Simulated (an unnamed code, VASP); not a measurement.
Mg7Te in VASP and in the unnamed code

Contents of INCAR:

```
SYSTEM = Mg7Te
PREC     = Accurate       ! precision mode
ENCUT    = 600            ! plane-wave cutoff, eV
EDIFF    = 1E-6           ! SCF threshold, eV
ISMEAR   = 0              ! smearing method
SIGMA    = 0.2            ! smearing width, eV
LREAL    = .False.        ! projectors in reciprocal space
LASPH    = .True.         ! aspherical terms in the spheres
NELM     = 80             ! most SCF steps
ALGO     = Normal         ! electronic algorithm
ISIF     = 3              ! what is computed and relaxed
LWAVE    = .False.        ! write WAVECAR
LCHARG   = .False.        ! write CHGCAR
GGA      = PE             ! functional
IBRION   = 2              ! ionic algorithm
NSW      = 36             ! ionic steps
EDIFFG   = -0.08          ! ionic threshold
```

File KPOINTS:

```
regular mesh
0
Gamma
  4 4 4
  0 0 0
```

File POSCAR:

```
Mg7Te
1.0
   -3.1327213600      3.1327213600      4.5881141700
    3.1327213600     -3.1327213600      4.5881141700
    3.1327213600      3.1327213600     -4.5881141700
Mg Te
7 1
Direct
    0.7500000000      0.2500000000      0.5000000000
    0.2500000000      0.7500000000      0.5000000000
    0.0000000000      0.6691027700      0.6691027700
    0.0000000000      0.3308972300      0.3308972300
    0.3308972300      0.0000000000      0.3308972300
    0.6691027700      0.0000000000      0.6691027700
    0.0000000000      0.0000000000      0.0000000000
    0.5000000000      0.5000000000      0.0000000000
```

Input for the unnamed code:

```yaml
crystal:
  lattice:
    - [-3.13272136, 3.13272136, 4.58811417]
    - [3.13272136, -3.13272136, 4.58811417]
    - [3.13272136, 3.13272136, -4.58811417]
  atoms:
    - { symbol: Mg, position: [0.75, 0.25, 0.5] }
    - { symbol: Mg, position: [0.25, 0.75, 0.5] }
    - { symbol: Mg, position: [0.0, 0.66910277, 0.66910277] }
    - { symbol: Mg, position: [0.0, 0.33089723, 0.33089723] }
    - { symbol: Mg, position: [0.33089723, 0.0, 0.33089723] }
    - { symbol: Mg, position: [0.66910277, 0.0, 0.66910277] }
    - { symbol: Mg, position: [0.0, 0.0, 0.0] }
    - { symbol: Te, position: [0.5, 0.5, 0.0] }
basis:
  ecutwfc: 420
kpoints:
  mp_grid: { grid: [4, 4, 4] }
hamiltonian:
  xc: pbe
scf:
  occupations: { method: gaussian, width: 0.2 }
  lower_state_search: "off"
output:
  forces: true
  stress: true
  eigenvalues: true
relax:
  adjacent_minimum: "off"
  f_tol: 0.08
  max_steps: 16
  cell: { stress_tol: 0.8 }
```

Alike in both runs: task relaxation of cell and atoms; functional PBE; k mesh 4 × 4 × 4; occupations gaussian, width 0.2 eV; no spin polarisation.

|  | VASP | unnamed code |
| --- | --- | --- |
| version | VASP 6.6.1 | unnamed code |
| potentials or method | VASP PAW PBE potentials, release 64 (Mg, Te), cutoff 600 eV | scalar-relativistic, plane waves, PAW |
| valence electrons in the cell | 20 | 86 |

The unnamed code gave:

| Quantity | Value |
| --- | --- |
| gap on the k mesh at the Fermi level, each at its own relaxed structure (eV) | none |
| relaxed volume (Å³/atom) | 44.61 |
| relaxed length of the cell vector where the two differ most in proportion (Å) | 7.895 |

Q: Estimate VASP's values.

A: gap on the k mesh at the Fermi level, each at its own relaxed structure (eV): none; relaxed volume (Å³/atom): 44.44; relaxed length of the cell vector where the two differ most in proportion (Å): 7.887.

A gap of «none» marks a metal or a gap that the smearing closes. VASP's potentials hold 20 valence electrons a cell and the unnamed code's 86, so a difference there can come from the potentials and not from the codes.

Spin-orbit coupling is off throughout. Noted on VASP's run: the volume moved by over 15 %.

Time and hardware:

|  | VASP | unnamed code |
| --- | --- | --- |
| wall time | not given | 49 s |
| run on | 1 core | 1 thread |
| processor | Intel Xeon 8259CL | Intel Xeon 6975P-C (Granite Rapids) |
| launch command | `mpirun -np 1 vasp_std > vasp.out` | `dft run input.yaml --threads 1 --pin off --max-ram 2560MiB --backend cpu --events-out ev --progress --plain --runs-dir out` |

Each time is that of a single run on a host shared with other jobs, which can slow it. The unnamed code's time covers its whole relaxation, of 10 steps. The unnamed code was a development build.
